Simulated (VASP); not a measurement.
# EuSb (P6_3/mmc) in VASP: notebook, part 2 of 2

VASP 6.6.1.

## 3. Single point, PBE, collinear spin, ferromagnetic start (35.93 Å³/atom)

This run uses another cell than the first one, of 35.93 Å³/atom.

INCAR

```
SYSTEM = EuSb
ALGO = Normal
EDIFF = 1E-6
ENCUT = 520
GGA = PE
ISIF = 2
ISMEAR = 0
ISPIN = 2
LASPH = .True.
LCHARG = .False.
LMAXMIX = 6
LORBIT = 11
LREAL = .False.
LWAVE = .False.
MAGMOM = 7.43 7.43 0 0
NBANDS = 34
NELM = 150
PREC = Accurate
SIGMA = 0.05
```

KPOINTS

```
k-points
0
Gamma
  8 8 6
  0 0 0
```

POSCAR

```
EuSb
1.0
    4.9729734230      0.0000000000      0.0000000000
   -2.4864867115      4.3067213167      0.0000000000
    0.0000000000      0.0000000000      6.7096536459
Eu Sb
2 2
Direct
    0.3333333333      0.6666666667      0.2500000000
    0.6666666667      0.3333333333      0.7500000000
    0.0000000000      0.0000000000      0.0000000000
    0.0000000000      0.0000000000      0.5000000000
```

Potentials or basis: VASP PAW PBE potentials, release 64 (Eu, Sb).

The run is started by

```sh
$ cat potpaw_PBE.64/Eu/POTCAR potpaw_PBE.64/Sb/POTCAR > POTCAR
$ mpirun -np 1 vasp_std > vasp.out
```

OUTCAR:

```text
SYSTEM = EuSb
   EDIFF = 1E-6
   ENCUT = 520
   GGA = PE
   ISIF = 2
   ISMEAR = 0
   ISPIN = 2
   LASPH = .True.
   LORBIT = 11
   LREAL = .False.
   NELM = 150
   PREC = Accurate

 ion  position               nearest neighbor table
   1  0.333  0.667  0.250-   3 3.33   4 3.33   3 3.33   4 3.33   3 3.33   4 3.33
   2  0.667  0.333  0.750-   3 3.33   4 3.33   3 3.33   4 3.33   3 3.33   4 3.33
   3  0.000  0.000  0.000-   1 3.33   2 3.33   2 3.33   1 3.33   2 3.33   1 3.33   4 3.35   4 3.35

   4  0.000  0.000  0.500-   1 3.33   2 3.33   2 3.33   1 3.33   2 3.33   1 3.33   3 3.35   3 3.35

  LATTYP: Found a hexagonal cell.
 ALAT       =     4.9729734230
 C/A-ratio  =     1.3492237089

  Lattice vectors:

 A1 = (   4.9729734230,   0.0000000000,   0.0000000000)
 A2 = (  -2.4864867115,   4.3067213167,   0.0000000000)
 A3 = (   0.0000000000,   0.0000000000,   6.7096536459)

Analysis of symmetry for initial positions (statically):
[... 1982 lines left out ...]
     34       8.4246      0.00000

 [... further k-points ...]
[... 5 lines left out ...]
  --------------------------------------------------------------------------------------
  -------------------------------------------------------------------------------------
  Total       -1.3558076     -1.3558076     -1.3527295      0.0000000      0.0000000      0.0000000
  in kB      -15.1163049    -15.1163049    -15.0819856      0.0000000      0.0000000      0.0000000
  external PRESSURE =     -15.1048651 kB  Pullay stress =       0.0000000 kB

 VOLUME and BASIS-vectors are now :
 -----------------------------------------------------------------------------
  energy-cutoff  :      520.00
  volume of cell :      143.70
      direct lattice vectors                 reciprocal lattice vectors
     4.972973423  0.000000000  0.000000000     0.201086938  0.116097598  0.000000000
    -2.486486712  4.306721317  0.000000000     0.000000000  0.232195196  0.000000000
     0.000000000  0.000000000  6.709653646     0.000000000  0.000000000  0.149038990

 POSITION                                       TOTAL-FORCE (eV/Angst)
 -----------------------------------------------------------------------------------
     -0.00000      2.87115      1.67741         0.000000     -0.000000      0.000000
      2.48649      1.43557      5.03224        -0.000000      0.000000      0.000000
      0.00000      0.00000      0.00000         0.000000     -0.000000      0.000000
      0.00000      0.00000      3.35483         0.000000     -0.000000      0.000000
 -----------------------------------------------------------------------------------
    total drift:                               -0.000000      0.000000     -0.000000

  FREE ENERGIE OF THE ION-ELECTRON SYSTEM (eV)
  ---------------------------------------------------
  free  energy   TOTEN  =       -35.1980932296 eV

  energy  without entropy=      -35.1901945760  energy(sigma->0) =      -35.19414390

 total charge

# of ion       s       p       d       f       tot
--------------------------------------------------
    1        2.035   5.744   0.303   6.627  14.708
    2        2.035   5.744   0.303   6.627  14.708
    3        1.139   1.326   0.013   0.000   2.478
    4        1.139   1.326   0.013   0.000   2.478
--------------------------------------------------
tot          6.347  14.140   0.632  13.254  34.373

 magnetization (x)

# of ion       s       p       d       f       tot
--------------------------------------------------
    1       -0.012  -0.114   0.062   6.606   6.542
    2       -0.012  -0.114   0.062   6.606   6.542
    3       -0.006  -0.042   0.003   0.000  -0.046
    4       -0.006  -0.042   0.003   0.000  -0.046
--------------------------------------------------
tot         -0.037  -0.314   0.129  13.213  12.992
```

OSZICAR:

```text
N       E                     dE             d eps       ncg     rms          rms(c)
DAV:   1     0.381495538592E+03    0.38150E+03   -0.15064E+04  6928   0.461E+03
DAV:   2     0.838166201109E+02   -0.29768E+03   -0.25380E+03  7980   0.439E+02
DAV:   3    -0.157265383971E+02   -0.99543E+02   -0.97267E+02  8072   0.224E+02
[... 11 lines left out ...]
DAV:  15    -0.351980759045E+02   -0.65964E-04   -0.33467E-04 10648   0.147E-01    0.248E-01
DAV:  16    -0.351980830295E+02   -0.71250E-05   -0.91052E-05  9664   0.669E-02    0.122E-01
DAV:  17    -0.351980877769E+02   -0.47473E-05   -0.49985E-05 10000   0.732E-02    0.409E-02
DAV:  18    -0.351980912523E+02   -0.34754E-05   -0.16104E-05  8030   0.204E-02    0.399E-02
DAV:  19    -0.351980927977E+02   -0.15454E-05   -0.76579E-06  7552   0.210E-02    0.107E-02
DAV:  20    -0.351980932296E+02   -0.43190E-06   -0.26049E-06  6476   0.131E-02
   1 F= -.35198093E+02 E0= -.35194144E+02  d E =-.789865E-02  mag=    13.6666
```

stdout:

```text
POSCAR found type information on POSCAR EuSb
 POSCAR found :  2 types and       4 ions
 scaLAPACK will be used
 LDA part: xc-table for (Slater+PW92), standard interpolation
 POSCAR, INCAR and KPOINTS ok, starting setup
 FFT: planning ... GRIDC
 FFT: planning ... GRID_SOFT
 FFT: planning ... GRID
 WAVECAR not read
 entering main loop
```

Run time: 9.6 min. Hardware: 1 thread of Intel Xeon Platinum 8259CL at 2.50GHz (Skylake/Cascade Lake), shared host; peak memory 0.54 GiB.

Results:

```
Free energy                                           : -35.1981 eV
Pressure                                              : -1.5 GPa
Net moment                                            : 13.67 μB per cell
Site moments                                          : Eu +6.54; Sb -0.05 μB
Valence electrons inside the program's atomic spheres : Eu 14.71; Sb 2.48
```

Caveat: spin-orbit coupling is left out, which moves the levels of the heavy elements; semilocal functionals describe open f shells poorly, which spoils levels, moments and volumes. The state reached can hang on the start; a lower one may exist.

## 4. Single point, PBE, collinear spin, ferromagnetic start (33.16 Å³/atom)

This run uses another cell than the first one, of 33.16 Å³/atom.

INCAR

```
SYSTEM = EuSb
  ALGO = Normal
  EDIFF = 1E-7
  ENCUT = 520
  GGA = PE
  ISIF = 2
  ISMEAR = 0
  ISPIN = 2
  LASPH = .TRUE.
  LCHARG = .FALSE.
  LMAXMIX = 6
  LORBIT = 11
  LREAL = .FALSE.
  LWAVE = .FALSE.
  MAGMOM = 7.41 7.41 0 0
  NBANDS = 34
  NELM = 150
  PREC = Accurate
  SIGMA = 0.05
```

KPOINTS

```
k-points
0
G
  8 8 6
  0 0 0
```

POSCAR

```
EuSb
1.0
    4.8420444226      0.0000000000      0.0000000000
   -2.4210222113      4.1933334762      0.0000000000
    0.0000000000      0.0000000000      6.5330011343
Eu Sb
2 2
Direct
    0.3333333333      0.6666666667      0.2500000000
    0.6666666667      0.3333333333      0.7500000000
    0.0000000000      0.0000000000      0.0000000000
    0.0000000000      0.0000000000      0.5000000000
```

Potentials or basis: VASP PAW PBE potentials, release 64 (Eu, Sb).

The run is started by

```sh
$ cat potpaw_PBE.64/Eu/POTCAR potpaw_PBE.64/Sb/POTCAR > POTCAR
$ mpirun -np 1 vasp_std > vasp.out
```

OUTCAR:

```text
SYSTEM = EuSb
   EDIFF = 1E-7
   ENCUT = 520
   GGA = PE
   ISIF = 2
   ISMEAR = 0
   ISPIN = 2
   LASPH = .TRUE.
   LORBIT = 11
   LREAL = .FALSE.
   NELM = 150
   PREC = Accurate

 ion  position               nearest neighbor table
   1  0.333  0.667  0.250-   3 3.24   4 3.24   3 3.24   4 3.24   3 3.24   4 3.24
   2  0.667  0.333  0.750-   3 3.24   4 3.24   3 3.24   4 3.24   3 3.24   4 3.24
   3  0.000  0.000  0.000-   1 3.24   2 3.24   1 3.24   2 3.24   2 3.24   1 3.24   4 3.27   4 3.27

   4  0.000  0.000  0.500-   1 3.24   2 3.24   1 3.24   2 3.24   2 3.24   1 3.24   3 3.27   3 3.27

  LATTYP: Found a hexagonal cell.
 ALAT       =     4.8420444226
 C/A-ratio  =     1.3492237089

  Lattice vectors:

 A1 = (   4.8420444226,   0.0000000000,   0.0000000000)
 A2 = (  -2.4210222113,   4.1933334762,   0.0000000000)
 A3 = (   0.0000000000,   0.0000000000,   6.5330011343)

Analysis of symmetry for initial positions (statically):
[... 1982 lines left out ...]
     34       8.9680      0.00000

 [... further k-points ...]
[... 5 lines left out ...]
  --------------------------------------------------------------------------------------
  -------------------------------------------------------------------------------------
  Total        1.1372503      1.1372503      1.2929396      0.0000000      0.0000000      0.0000000
  in kB       13.7361729     13.7361729     15.6166512      0.0000000      0.0000000      0.0000000
  external PRESSURE =      14.3629990 kB  Pullay stress =       0.0000000 kB

 VOLUME and BASIS-vectors are now :
 -----------------------------------------------------------------------------
  energy-cutoff  :      520.00
  volume of cell :      132.65
      direct lattice vectors                 reciprocal lattice vectors
     4.842044423  0.000000000  0.000000000     0.206524334  0.119236880  0.000000000
    -2.421022211  4.193333476  0.000000000     0.000000000  0.238473760  0.000000000
     0.000000000  0.000000000  6.533001134     0.000000000  0.000000000  0.153069008

 POSITION                                       TOTAL-FORCE (eV/Angst)
 -----------------------------------------------------------------------------------
     -0.00000      2.79556      1.63325         0.000000     -0.000000      0.000000
      2.42102      1.39778      4.89975        -0.000000      0.000000      0.000000
      0.00000      0.00000      0.00000         0.000000      0.000000      0.000000
      0.00000      0.00000      3.26650         0.000000      0.000000      0.000000
 -----------------------------------------------------------------------------------
    total drift:                                0.000000     -0.000000      0.000000

  FREE ENERGIE OF THE ION-ELECTRON SYSTEM (eV)
  ---------------------------------------------------
  free  energy   TOTEN  =       -35.2031014455 eV

  energy  without entropy=      -35.1951250617  energy(sigma->0) =      -35.19911325

 total charge

# of ion       s       p       d       f       tot
--------------------------------------------------
    1        2.037   5.745   0.351   6.597  14.731
    2        2.037   5.745   0.351   6.597  14.731
    3        1.137   1.360   0.017   0.000   2.514
    4        1.137   1.360   0.017   0.000   2.514
--------------------------------------------------
tot          6.349  14.211   0.736  13.193  34.489

 magnetization (x)

# of ion       s       p       d       f       tot
--------------------------------------------------
    1       -0.012  -0.112   0.074   6.571   6.521
    2       -0.012  -0.112   0.074   6.571   6.521
    3       -0.008  -0.045   0.004   0.000  -0.049
    4       -0.008  -0.045   0.004   0.000  -0.049
--------------------------------------------------
tot         -0.040  -0.315   0.156  13.143  12.943
```

OSZICAR:

```text
N       E                     dE             d eps       ncg     rms          rms(c)
DAV:   1     0.379132262731E+03    0.37913E+03   -0.14945E+04  7026   0.476E+03
DAV:   2     0.787227249612E+02   -0.30041E+03   -0.25662E+03  8126   0.446E+02
[... 20 lines left out ...]
DAV:  23    -0.352031266658E+02   -0.25384E-05   -0.14101E-04 10672   0.110E-01    0.431E-01
DAV:  24    -0.352031097641E+02    0.16902E-04   -0.23572E-05 10172   0.850E-02    0.343E-01
DAV:  25    -0.352031021539E+02    0.76102E-05   -0.14264E-05 10024   0.681E-02    0.226E-01
DAV:  26    -0.352031008804E+02    0.12735E-05   -0.83918E-06 10278   0.481E-02    0.116E-01
DAV:  27    -0.352031013181E+02   -0.43762E-06   -0.66357E-06 10264   0.233E-02    0.120E-02
DAV:  28    -0.352031014327E+02   -0.11469E-06   -0.81022E-07  8104   0.560E-03    0.129E-02
DAV:  29    -0.352031014455E+02   -0.12711E-07   -0.13194E-07  6042   0.485E-03
   1 F= -.35203101E+02 E0= -.35199113E+02  d E =-.797638E-02  mag=    13.6667
```

stdout:

```text
POSCAR found type information on POSCAR EuSb
 POSCAR found :  2 types and       4 ions
 scaLAPACK will be used
 LDA part: xc-table for (Slater+PW92), standard interpolation
 POSCAR, INCAR and KPOINTS ok, starting setup
 FFT: planning ... GRIDC
 FFT: planning ... GRID_SOFT
 FFT: planning ... GRID
 WAVECAR not read
 entering main loop
```

It took 19 min on 1 thread of Intel Xeon 8481C, shared host; peak memory 0.48 GiB.

Results:

- Free energy: -35.2031 eV
- Pressure: 1.4 GPa
- Net moment: 13.67 μB per cell
- Site moments: Eu +6.52; Sb -0.05 μB
- Valence electrons inside the program's atomic spheres: Eu 14.73; Sb 2.51

Levels at points of the mesh, in eV from the Fermi level:
Spin up:
| k point | band 26 | band 27 | band 28 | band 29 | band 30 | band 31 | band 32 | band 33 |
| --- | --- | --- | --- | --- | --- | --- | --- | --- |
| (0.00, 0.00, 0.00) | -0.16 | -0.12 | 0.49 | 0.49 | 1.00 | 1.60 | 1.60 | 1.67 |
| (0.50, 0.00, 0.00) | -0.16 | -0.16 | -0.15 | -0.08 | -0.06 | 2.47 | 2.66 | 3.03 |
| (0.00, 0.00, 0.50) | -0.11 | -0.11 | -0.11 | 0.01 | 0.01 | 2.24 | 2.24 | 2.89 |
| (0.50, 0.00, 0.50) | -0.18 | -0.11 | -0.11 | -0.07 | -0.07 | 1.57 | 1.57 | 2.82 |
Spin down:
| k point | band 13 | band 14 | band 15 | band 16 | band 17 | band 18 |
| --- | --- | --- | --- | --- | --- | --- |
| (0.00, 0.00, 0.00) | -1.83 | -0.29 | -0.29 | 1.16 | 2.12 | 2.12 |
| (0.50, 0.00, 0.00) | -1.29 | -1.24 | -1.18 | 0.45 | 2.97 | 3.03 |
| (0.00, 0.00, 0.50) | -1.32 | -1.32 | -1.08 | -1.08 | 2.47 | 2.47 |
| (0.50, 0.00, 0.50) | -1.24 | -1.24 | -0.87 | -0.87 | 1.81 | 1.81 |

Caveat: spin-orbit coupling is left out, which moves the levels of the heavy elements; semilocal functionals describe open f shells poorly, which spoils levels, moments and volumes. The state reached can hang on the start; a lower one may exist.

## 5. Overview

```tsv
cell	gap on the mesh (eV)	pressure (GPa)	moment (μB)
a = 4.817, b = 4.817, c = 6.499 Å, angles 90.0, 90.0, 120.0°, 4 atoms	none	2.1	13.67
a = 4.973, b = 4.973, c = 6.710 Å, angles 90.0, 90.0, 120.0°, 4 atoms	none	-1.5	13.67
a = 4.842, b = 4.842, c = 6.533 Å, angles 90.0, 90.0, 120.0°, 4 atoms	none	1.4	13.67
```

Alike in all rows: task single point; level PBE; potentials or basis VASP PAW PBE potentials, release 64 (Eu, Sb); spin collinear, ferromagnetic start; k mesh 8 × 8 × 6; cutoff (eV) 520; smearing gaussian 0.05 eV.

Caveats: spin-orbit coupling is left out, which moves the levels of the heavy elements; semilocal functionals describe open f shells poorly, which spoils levels, moments and volumes.

Absolute energies hang on the potentials; compare differences alone.
